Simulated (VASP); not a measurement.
## NiO2: single point with PBEsol

Crystal: NiO2.

```xyz
3
Lattice="2.8624 0.0000 0.0000 -1.4312 2.4789 0.0000 0.0000 0.0000 4.7038" Properties=species:S:1:pos:R:3 pbc="T T T"
Ni    0.0000    0.0000    2.3519
O     1.4312    0.8263    3.1164
O     0.0000    1.6526    1.5874
```

This cell differs from its parent crystal: atoms shifted along a free coordinate, c/a of the conventional cell at fixed volume 1.6433.

```
Program                : VASP 6.6.1
Task                   : single point
Functional             : PBEsol
Potentials or basis    : VASP PAW PBE potentials, release 64 (Ni_sv_GW, O)
Cutoff                 : 700 eV
k mesh                 : 12 × 12 × 6
Occupations            : gaussian, width 0.05 eV
Spin                   : no spin polarisation
Dipole correction      : no
Further INCAR settings : ALGO = Normal; EDIFF = 1e-06; NBANDS = 22
```

```yaml
Pressure: 12.1 GPa
Largest_force: 2.590 eV/Å
Band_gap_on_the_k_mesh: 0.77 eV (least direct gap 1.22 eV)
```

Forces on the atoms (eV/Å):
```
Ni   0.000  0.000  0.000
O    0.000  0.000  2.590
O    0.000  0.000 -2.590
```

Stress tensor (GPa, compression positive):
```
 9.14  0.00  0.00
 0.00  9.14  0.00
 0.00  0.00 18.07
```

Levels at points of the mesh, in eV from the valence-band top:
| k point | band 12 | band 13 | band 14 | band 15 | band 16 | band 17 | band 18 | band 19 |
| --- | --- | --- | --- | --- | --- | --- | --- | --- |
| (0.00, 0.00, 0.00) | -1.70 | -1.70 | -1.53 | -0.14 | 2.29 | 2.29 | 6.91 | 10.81 |
| (0.50, 0.00, 0.00) | -2.31 | -2.12 | -1.84 | -1.12 | 1.19 | 2.31 | 12.00 | 12.07 |
| (0.00, 0.00, 0.50) | -2.28 | -1.71 | -1.71 | 0.00 | 2.31 | 2.31 | 8.52 | 9.89 |
| (0.50, 0.00, 0.50) | -2.31 | -2.10 | -1.53 | -1.16 | 1.17 | 2.28 | 10.85 | 12.34 |

Run time: 62 s on 1 thread of Intel(R) Xeon(R) 6975P-C (Granite Rapids) (shared host), peak memory 0.27 GiB.

Caveat: the stress differs along the axes, from 9 to 18 GPa; the PAW data sets were made with another functional, which shifts forces and pressure a little; the run has no spin polarisation. A k mesh can miss the band edges.
